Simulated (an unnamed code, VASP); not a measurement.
Si4HC4: VASP beside the unnamed code

```
Si C H
1.0
     6.11261    0.00000    0.00000
     0.00000    5.01633    0.00000
     0.00000    0.00000   21.42503
Si C H
8 8 2
Cartesian
  0.0000 4.9932 4.0000
  3.0563 4.9932 4.0000
  1.5282 2.4851 4.8823
  4.5845 2.4851 4.8823
  1.5282 4.9829 6.7246
  4.5845 4.9829 6.7246
  0.0000 2.3363 7.2760
  3.0563 2.3363 7.2760
  0.0000 3.1081 4.0000
  3.0563 3.1081 4.0000
  1.5282 0.6000 4.8823
  4.5845 0.6000 4.8823
  1.5282 3.1328 6.7293
  4.5845 3.1328 6.7293
  0.0000 0.6202 7.4250
  3.0563 0.6202 7.4250
  5.6032 3.3769 7.8750
  5.6032 4.0269 7.8750
```

Alike in both runs: task single point; functional LDA; k mesh 5 × 6 × 1; occupations gaussian, width 0.05 eV; no spin polarisation.

```csv
,VASP,unnamed code
version,VASP 6.6.1,unnamed code
potentials or method,"VASP PAW LDA potentials, release 64 (Si, C, H), cutoff 520 eV","scalar-relativistic, plane waves, PAW"
valence electrons in the cell,66,66
```

```tsv
	VASP	unnamed code	unnamed code less VASP
gap on the k mesh at the Fermi level (eV)	0.53	0.55	+0.016
least direct gap on the mesh (eV)	0.64	0.65	+0.015
rms of the force components (eV/Å)	2.049	2.042	-0.0070
```

LDA's correlation is that of Perdew and Zunger in VASP and of Perdew and Wang (1992) in the unnamed code.

How long it took:

|  | VASP | unnamed code |
| --- | --- | --- |
| wall time | not given | 73 s |
| run on | 1 core | 1 thread |
| processor | Intel Xeon Platinum 8375C (Ice Lake) | Arm Neoverse V2 |
| launch command | `mpirun -np 1 vasp_std > vasp.out` | `dft run input.yaml --threads 1 --pin off --max-ram 3072MiB --backend cpu --events-out ev --progress --plain --runs-dir out` |

Each run was timed once on a host shared with other jobs, which can slow it. A time includes anything else that the run computed. The unnamed code was a development build.
